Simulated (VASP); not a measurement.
## SnO2: single point with LDA

Crystal: SnO2.

```
Sn O
1.0
    -1.98611    1.98611    5.09017
     1.98611   -1.98611    5.09017
     1.98611    1.98611   -5.09017
Sn O
2 4
Direct
  0.74985 0.25110 0.50094
  0.99985 0.00110 0.00094
  0.79682 0.78756 0.99038
  0.95282 0.44356 0.49038
  0.20431 0.20431 0.00261
  0.54830 0.04830 0.50261
```

This cell differs from its parent crystal: atoms displaced along a vibrational mode.

```json
{
 "Program": "VASP 6.6.1",
 "Task": "single point",
 "Functional": "LDA",
 "Potentials or basis": "VASP PAW LDA potentials, release 64 (Sn_d, O)",
 "Cutoff": "520 eV",
 "k mesh": "10 × 10 × 10",
 "Occupations": "gaussian, width 0.05 eV",
 "Spin": "no spin polarisation",
 "Dipole correction": "no",
 "Further INCAR settings": "ALGO = Normal; EDIFF = 1e-07; NBANDS = 35"
}
```

| Property | Result |
| --- | --- |
| Pressure | 1.2 GPa |
| Largest force | 0.786 eV/Å |
| Band gap on the k mesh | 1.77 eV (least direct gap 2.16 eV) |

Forces on the atoms (eV/Å):
```
Sn  -0.680  0.093 -0.022
Sn  -0.680  0.093  0.022
O    0.786  0.015 -0.005
O    0.786  0.015  0.005
O   -0.106 -0.108  0.037
O   -0.106 -0.108 -0.037
```

Stress tensor (GPa, compression positive):
```
1.51 0.01 0.00
0.01 0.85 0.00
0.00 0.00 1.19
```

Levels at points of the mesh, in eV from the valence-band top:
| k point | band 22 | band 23 | band 24 | band 25 | band 26 | band 27 | band 28 | band 29 | band 30 | band 31 |
| --- | --- | --- | --- | --- | --- | --- | --- | --- | --- | --- |
| (0.00, 0.00, 0.00) | -1.07 | -0.68 | -0.68 | -0.40 | -0.39 | 1.77 | 5.68 | 9.11 | 9.69 | 9.75 |
| (0.50, 0.00, 0.00) | -1.13 | -0.80 | -0.77 | -0.58 | -0.37 | 5.07 | 6.27 | 7.87 | 8.58 | 9.85 |
| (0.00, 0.50, 0.00) | -1.13 | -0.80 | -0.77 | -0.58 | -0.37 | 5.07 | 6.28 | 7.87 | 8.60 | 9.85 |
| (0.50, 0.50, 0.00) | -0.90 | -0.81 | -0.81 | -0.04 | -0.04 | 7.35 | 7.35 | 7.68 | 7.68 | 8.70 |
| (0.00, 0.00, 0.50) | -0.90 | -0.81 | -0.81 | -0.04 | -0.04 | 7.34 | 7.34 | 7.70 | 7.70 | 8.69 |
| (0.50, 0.50, 0.50) | -2.73 | -1.05 | -1.05 | -0.29 | -0.28 | 4.40 | 4.41 | 7.45 | 7.45 | 11.98 |

Run time: 20 min on 1 thread of Intel(R) Xeon(R) Platinum 8488C (Sapphire Rapids), on a shared host, peak memory 0.7 GiB.

Caveat: the cell differs from its parent crystal (atoms displaced along a vibrational mode); spin-orbit coupling is left out, which moves the levels of the heavy elements. A k mesh can miss the band edges.
